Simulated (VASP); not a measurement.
Write the native input for VASP 6.6.1 that does the following.

```yaml
Task: relaxation of the atoms
Functional: PBE
Dispersion: D3(BJ)
Potentials_or_basis: VASP PAW PBE potentials, release 64 (S, Mo_sv)
Cutoff: 520 eV
k_mesh: 9 × 9 × 1
Occupations: gaussian, width 0.05 eV
Spin: no spin polarisation
Dipole_correction: yes
Further_INCAR_settings: ALGO = Normal; EDIFF = 1e-07; IBRION = 2; EDIFFG = -0.04; NSW = 60
```

The structure of MoS2 lies in POSCAR:

```
MoS2
1.0
    3.1546236326     -0.0000000029      0.0000000000
   -1.5773118138      2.7319842066      0.0000000000
    0.0000000000      0.0000000000     23.1355213657
S Mo
2 1
Direct
    0.6666666667      0.3333333333      0.4322357747
    0.6666666667      0.3333333333      0.5677642253
    0.3333333333      0.6666666667      0.4999991833
```

These files were run (other wordings do the same):

INCAR

```
PREC = Accurate ; ENCUT = 520
EDIFF = 1E-7 ; ISMEAR = 0
SIGMA = 0.05 ; LREAL = False
LASPH = True ; NELM = 100
ALGO = Normal ; ISIF = 2
LWAVE = False ; LCHARG = False
LDIPOL = True ; IDIPOL = 3
DIPOL = 0.5 0.5 0.500 ; GGA = PE
IVDW = 12 ; IBRION = 2
NSW = 60 ; EDIFFG = -0.04
```

KPOINTS

```
regular mesh
0
Gamma
  9 9 1
```

Potentials or basis: VASP PAW PBE potentials, release 64 (S, Mo_sv).

The run is started by

```sh
$ cat potpaw_PBE.64/S/POTCAR potpaw_PBE.64/Mo_sv/POTCAR > POTCAR
$ mpirun -np 1 vasp_std > vasp.out
```

It gave:

The largest force after relaxing is 0.022 eV/Å and the band gap on the k mesh is 1.78 eV. The dispersion energy per atom is -0.319 eV.

Caveat: the relaxation stopped at its first step, so nothing moved.

It took 36 s on 1 thread of AMD EPYC 9R45 96-Core Processor (Zen 5), on a shared host, peak memory 0.29 GiB.
